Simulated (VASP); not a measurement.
# Ru2C5 in VASP: a series of runs

Runs on Ru2C5. Level: PBE. Tasks: single point.

Everything below comes from runs of VASP 6.6.1. Logs are shortened: lines on timing, memory, paths and dates and some standing lists are left out, and cuts for length are marked.

## (1) The cell of the first run

It takes space group P6/mmm (No. 191, hexagonal). Conventional cell: a = 4.845 Å, b = 4.845 Å, c = 4.620 Å, α = 90.00°, β = 90.00°, γ = 120.00°. Ru (site symmetry 6/mmm) has 2 Ru at 2.31 Å within 3.1 Å. Within 3.1 Å of Ru (site symmetry 6/mmm) lie 2 Ru at 2.31 Å and 12 C at 2.42 to 2.80 Å. C (site symmetry -6m2) has 3 C at 1.40 Å within 1.9 Å. C (site symmetry mmm) has 2 C at 1.40 Å within 1.9 Å.

The cell was generated, and may not be a known phase.

## (2) Single point, PBE

INCAR reads:

```
ALGO     = Normal         # electronic algorithm
EDIFF    = 1E-6           # SCF threshold, eV
ENCUT    = 600            # plane-wave cutoff, eV
GGA      = PE             # functional
GGA_COMPAT= F            
ISIF     = 2              # what is computed and relaxed
ISMEAR   = 0              # smearing method
LASPH    = T              # aspherical terms in the spheres
LCHARG   = T              # write CHGCAR
LELF     = T              # ELF
LREAL    = F              # projectors in reciprocal space
LVHAR    = T            
LWAVE    = F              # write WAVECAR
NBANDS   = 33             # bands
NELM     = 120            # most SCF steps
PREC     = Accurate       # precision mode
SIGMA    = 0.2            # smearing width, eV
```

KPOINTS reads:

```
k-points
0
Gamma
  4 4 3
```

POSCAR reads:

```
Ru2C5
1.0
    4.8447255194     -0.0000000031      0.0000000000
   -2.4223627570      4.1956553757      0.0000000000
    0.0000000000      0.0000000000      4.6200863831
Ru C
2 5
Direct
    0.0000000000      0.0000000000      0.0000000000
    0.0000000000      0.0000000000      0.5000000000
    0.3333333333      0.6666666667      0.5000000000
    0.6666666667      0.3333333333      0.5000000000
    0.5000000000      0.0000000000      0.5000000000
    0.0000000000      0.5000000000      0.5000000000
    0.5000000000      0.5000000000      0.5000000000
```

Potentials or basis: VASP PAW PBE potentials, release 64 (Ru_pv, C).

Launch:

```sh
$ cat potpaw_PBE.64/Ru_pv/POTCAR potpaw_PBE.64/C/POTCAR > POTCAR
$ mpirun -np 1 vasp_std > vasp.out
```

OUTCAR:

```text
EDIFF = 1E-6
   ENCUT = 600
   GGA = PE
   ISIF = 2
   ISMEAR = 0
   LASPH = T
   LREAL = F
   NELM = 120
   PREC = Accurate

 ion  position               nearest neighbor table
   1  0.000  0.000  0.000-   2 2.31   2 2.31
   2  0.000  0.000  0.500-   1 2.31   1 2.31   6 2.42   6 2.42   7 2.42   7 2.42   5 2.42   5 2.42

   3  0.333  0.667  0.500-   5 1.40   6 1.40   7 1.40
   4  0.667  0.333  0.500-   5 1.40   6 1.40   7 1.40
   5  0.500  0.000  0.500-   3 1.40   4 1.40   2 2.42   2 2.42
   6  0.000  0.500  0.500-   3 1.40   4 1.40   2 2.42   2 2.42
   7  0.500  0.500  0.500-   3 1.40   4 1.40   2 2.42   2 2.42

  LATTYP: Found a hexagonal cell.
 ALAT       =     4.8447255194
 C/A-ratio  =     0.9536322263

  Lattice vectors:

 A1 = (   4.8447255194,  -0.0000000031,   0.0000000000)
 A2 = (  -2.4223627570,   4.1956553757,   0.0000000000)
 A3 = (   0.0000000000,   0.0000000000,   4.6200863831)

Analysis of symmetry for initial positions (statically):
=====================================================================
 Subroutine PRICEL returns:
 Original cell was already a primitive cell.

 Routine SETGRP: Setting up the symmetry group for a
 hexagonal supercell.

 Subroutine GETGRP returns: Found 24 space group operations
 (whereof 24 operations were pure point group operations)
 out of a pool of 24 trial point group operations.

The static configuration has the point symmetry D_6h.

Analysis of symmetry for dynamics (positions and initial velocities):
=====================================================================
 Subroutine PRICEL returns:
 Original cell was already a primitive cell.

 Routine SETGRP: Setting up the symmetry group for a
 hexagonal supercell.

 Subroutine GETGRP returns: Found 24 space group operations
 (whereof 24 operations were pure point group operations)
 out of a pool of 24 trial point group operations.

The dynamic configuration has the point symmetry D_6h.

 Subroutine INISYM returns: Found 24 space group operations
 (whereof 24 operations are pure point group operations),
 and found     1 'primitive' translations

----------------------------------------------------------------------------------------

                                     Primitive cell

  volume of cell :      93.9116

  direct lattice vectors                    reciprocal lattice vectors
     4.844725519 -0.000000003  0.000000000     0.206410043  0.119170893  0.000000000
    -2.422362757  4.195655376  0.000000000     0.000000000  0.238341787  0.000000000
     0.000000000  0.000000000  4.620086383     0.000000000  0.000000000  0.216446169

  length of vectors
     4.844725519  4.844725519  4.620086383     0.238341787  0.238341787  0.216446169

  position of ions in fractional coordinates (direct lattice)
     0.000000000  0.000000000  0.000000000
     0.000000000  0.000000000  0.500000000
     0.333333333  0.666666667  0.500000000
     0.666666667  0.333333333  0.500000000
     0.500000000  0.000000000  0.500000000
     1.000000000  0.500000000  0.500000000
     0.500000000  0.500000000  0.500000000

  ion indices of the primitive-cell ions
   primitive index   ion index
                 1           1
                 2           2
                 3           3
                 4           4
                 5           5
                 6           6
                 7           7

----------------------------------------------------------------------------------------

 KPOINTS: k-points

Automatic generation of k-mesh.
 Grid dimensions read from file:
 generate k-points for:    4    4    3

 Generating k-lattice:

  Cartesian coordinates                     Fractional coordinates (reciprocal lattice)
     0.051602511  0.029792723  0.000000000     0.250000000 -0.000000000  0.000000000
     0.000000000  0.059585447  0.000000000     0.000000000  0.250000000  0.000000000
     0.000000000  0.000000000  0.072148723     0.000000000  0.000000000  0.333333333

  Length of vectors
     0.059585447  0.059585447  0.072148723

  Shift w.r.t. Gamma in fractional coordinates (k-lattice)
     0.000000000  0.000000000  0.000000000

 Subroutine IBZKPT returns following result:
 ===========================================

 Found      8 irreducible k-points:

 Following reciprocal coordinates:
            Coordinates               Weight
  0.000000  0.000000  0.000000      1.000000
  0.250000  0.000000  0.000000      6.000000
  0.500000  0.000000  0.000000      3.000000
  0.250000  0.250000  0.000000      6.000000
  0.000000  0.000000  0.333333      2.000000
  0.250000  0.000000  0.333333     12.000000
  0.500000  0.000000  0.333333      6.000000
  0.250000  0.250000  0.333333     12.000000
   k-points           NKPTS =      8   k-points in BZ     NKDIM =      8   number of bands    NBANDS=     33
   number of dos      NEDOS =    301   number of ions     NIONS =      7
   total plane-waves  NPLWV =  64000
   dimension x,y,z NGX =    40 NGY =   40 NGZ =   40
   dimension x,y,z NGXF=    80 NGYF=   80 NGZF=   80
   ions per type =               2   5
   NGX,Y,Z   is equivalent  to a cutoff of  13.73, 13.73, 14.39 a.u.
   NGXF,Y,Z  is equivalent  to a cutoff of  27.45, 27.45, 28.79 a.u.
 SYSTEM =  unknown system
   PREC   = accura    normal or accurate (medium, high low for compatibility)
   ISTART =      0    job   : 0-new  1-cont  2-samecut
   ICHARG =      2    charge: 1-file 2-atom 10-const
   ISPIN  =      1    spin polarized calculation?
   LNONCOLLINEAR =      F non collinear calculations
   LSORBIT =      F    spin-orbit coupling
   LASPH  =      T    aspherical Exc in radial PAW
   ENCUT  =  600.0 eV  44.10 Ry    6.64 a.u.   9.68  9.68  9.23*2*pi/ulx,y,z
   NELM   =    120;   NELMIN=  2; NELMDL= -5     # of ELM steps
   EDIFF  = 0.1E-05   stopping-criterion for ELM
   LREAL  =      F    real-space projection
   EDIFFG = 0.1E-04   stopping-criterion for IOM
   NSW    =      0    number of steps for IOM
   IBRION =     -1    ionic relax: 0-MD 1-quasi-New 2-CG
   NFREE  =      0    steps in history (QN), initial steepest desc. (CG)
   ISIF   =      2    stress and relaxation
   ISYM   =      2    0-nonsym 1-usesym 2-fastsym
   POTIM  = 0.5000    time-step for ionic-motion
   TEBEG  =    0.0;   TEEND  =   0.0 temperature during run
   PSTRESS=    0.0 pullay stress
   NELECT =      48.0000    total number of electrons
   NUPDOWN=      -1.0000    fix difference up-down
   EMIN   =  10.00;   EMAX   =-10.00  energy-range for DOS
   EFERMI =   0.00;   METHOD = LEGACY
   ISMEAR =     0;   SIGMA  =   0.20  broadening in eV -4-tet -1-fermi 0-gaus
   EFERMI_NEDOS =   21; number of points for ismear=-14 and -15
   IALGO  =     38    algorithm
   IMIX   =      4    mixing-type and parameters
     AMIX     =   0.40;   BMIX     =  1.00
     AMIX_MAG =   1.60;   BMIX_MAG =  1.00
  volume/ion in A,a.u.               =      13.42        90.54
  Fermi-wavevector in a.u.,A,eV,Ry     =   1.308927  2.473514 23.310737  1.713291
  Thomas-Fermi vector in A             =   2.439561
   LORBIT       =      0    0 simple, 1 ext, 2 COOP (PROOUT), +10 PAW based schemes
   GGA     = PE    functional components
   LHFCALC =     F    Hartree Fock is set to
   AEXX    =    0.0000 exact exchange contribution
   IVDW    =     0    specifies the selected vdW correction
   LEPSILON=     F    determine dielectric tensor
   LRPA    =     F    only Hartree local field effects (RPA)
 non-spin polarized calculation
 Gauss-broadening in eV      SIGMA  =   0.20
  energy-cutoff  :      600.00
  volume of cell :       93.91
 maximum number of plane-waves:      3162
 NGX is ok and might be reduce to    40

 number of electron      48.0000005 magnetization

 Free energy of the ion-electron system (eV)
  ---------------------------------------------------
  ext. energy  EPLUGINS =         0.00000000
  ---------------------------------------------------
  free energy    TOTEN  =       -51.50379436 eV

  energy without entropy =      -51.28638987  energy(sigma->0) =      -51.39509212

 E-fermi :   4.8062     XC(G=0): -10.2289

 val. band max:        4.7743965433   @ k =   0.0000   0.0000   0.0000
 cond. band min:       4.8095718406   @ k =   0.5000   0.0000   0.0000
 fundamental gap:      0.0351752973
 Fermi energy:         4.8061501157

 k-point     1 :       0.0000    0.0000    0.0000
  band No.  band energies     occupation
      1     -39.0317      2.00000
      2     -37.8005      2.00000
      3     -37.8005      2.00000
      4     -36.9138      2.00000
      5     -36.7887      2.00000
      6     -36.7887      2.00000
[... 25 lines left out ...]
     32      11.5524      0.00000
     33      12.5276      0.00000

 k-point     2 :       0.2500    0.0000    0.0000
  band No.  band energies     occupation
      1     -39.0316      2.00000
      2     -37.8010      2.00000
      3     -37.8006      2.00000
      4     -36.9138      2.00000
      5     -36.7889      2.00000
      6     -36.7888      2.00000
[... 25 lines left out ...]
     32      10.5506      0.00000
     33      11.3876      0.00000

 k-point     3 :       0.5000    0.0000    0.0000
  band No.  band energies     occupation
      1     -39.0316      2.00000
      2     -37.8015      2.00000
      3     -37.8007      2.00000
      4     -36.9138      2.00000
      5     -36.7891      2.00000
      6     -36.7889      2.00000
[... 25 lines left out ...]
     32      10.5779      0.00000
     33      11.4399      0.00000

 k-point     4 :       0.2500    0.2500    0.0000
  band No.  band energies     occupation
      1     -39.0316      2.00000
      2     -37.8013      2.00000
      3     -37.8009      2.00000
      4     -36.9138      2.00000
      5     -36.7890      2.00000
      6     -36.7889      2.00000
[... 25 lines left out ...]
     32       9.4878      0.00000
     33      10.3444      0.00000

 k-point     5 :       0.0000    0.0000    0.3333
  band No.  band energies     occupation
      1     -38.5616      2.00000
      2     -37.7890      2.00000
      3     -37.7890      2.00000
      4     -37.4511      2.00000
      5     -36.8023      2.00000
      6     -36.8023      2.00000
[... 25 lines left out ...]
     32      12.6793      0.00000
     33      12.6793      0.00000

 k-point     6 :       0.2500    0.0000    0.3333
  band No.  band energies     occupation
      1     -38.5616      2.00000
      2     -37.7894      2.00000
      3     -37.7890      2.00000
      4     -37.4510      2.00000
      5     -36.8025      2.00000
      6     -36.8023      2.00000
[... 25 lines left out ...]
     32      10.7206      0.00000
     33      12.3691      0.00000

 k-point     7 :       0.5000    0.0000    0.3333
  band No.  band energies     occupation
      1     -38.5615      2.00000
      2     -37.7899      2.00000
      3     -37.7892      2.00000
      4     -37.4510      2.00000
      5     -36.8026      2.00000
      6     -36.8024      2.00000
[... 25 lines left out ...]
     32      10.7265      0.00000
     33      11.4075      0.00000

 k-point     8 :       0.2500    0.2500    0.3333
  band No.  band energies     occupation
      1     -38.5615      2.00000
      2     -37.7897      2.00000
      3     -37.7894      2.00000
      4     -37.4510      2.00000
      5     -36.8026      2.00000
      6     -36.8025      2.00000
[... 25 lines left out ...]
     32      10.2239      0.00000
     33      11.0839      0.00000

------------------------ aborting loop because EDIFF is reached ----------------------------------------

  FORCE on cell =-STRESS in cart. coord.  units (eV):
  Direction    XX          YY          ZZ          XY          YZ          ZX
  --------------------------------------------------------------------------------------
  -------------------------------------------------------------------------------------
  Total       -0.0843591     -0.0843591      0.2355850     -0.0000000      0.0000000      0.0000000
  in kB       -1.4392079     -1.4392079      4.0191957     -0.0000000      0.0000000      0.0000000
  external PRESSURE =       0.3802599 kB  Pullay stress =       0.0000000 kB

 VOLUME and BASIS-vectors are now :
 -----------------------------------------------------------------------------
  energy-cutoff  :      600.00
  volume of cell :       93.91
      direct lattice vectors                 reciprocal lattice vectors
     4.844725519 -0.000000003  0.000000000     0.206410043  0.119170893  0.000000000
    -2.422362757  4.195655376  0.000000000     0.000000000  0.238341787  0.000000000
     0.000000000  0.000000000  4.620086383     0.000000000  0.000000000  0.216446169

 POSITION                                       TOTAL-FORCE (eV/Angst)
 -----------------------------------------------------------------------------------
      0.00000      0.00000      0.00000         0.000000      0.000000     -0.000000
      0.00000      0.00000      2.31004         0.000000      0.000000     -0.000000
      0.00000      2.79710      2.31004        -0.000000     -0.000000     -0.000000
      2.42236      1.39855      2.31004        -0.000000      0.000000      0.000000
      2.42236     -0.00000      2.31004         0.000000      0.000000     -0.000000
     -1.21118      2.09783      2.31004         0.000000      0.000000     -0.000000
      1.21118      2.09783      2.31004         0.000000      0.000000     -0.000000
 -----------------------------------------------------------------------------------
    total drift:                                0.000000      0.000000     -0.000000

  FREE ENERGIE OF THE ION-ELECTRON SYSTEM (eV)
  ---------------------------------------------------
  free  energy   TOTEN  =       -51.5037943638 eV

  energy  without entropy=      -51.2863898727  energy(sigma->0) =      -51.39509212
```

Run time: 80 s. Hardware: 1 thread of Intel Xeon (Emerald Rapids), shared host; peak memory 0.24 GiB.

What came out:

```
Free energy            : -51.5038 eV
Pressure               : 0.0 GPa
Band gap on the k mesh : zero (bands 24 and 25 overlap by 0.68 eV)
```

Stress tensor (GPa, compression positive):
```
-0.14  0.00  0.00
 0.00 -0.14  0.00
 0.00  0.00  0.40
```

Caveat: the k points lie up to 0.45 Å⁻¹ apart, too coarse for converged energies and pressures of a metal.

(Continued in part 2 of 2.)

The gap in the log of VASP goes by the Fermi energy; the results here count the filled bands.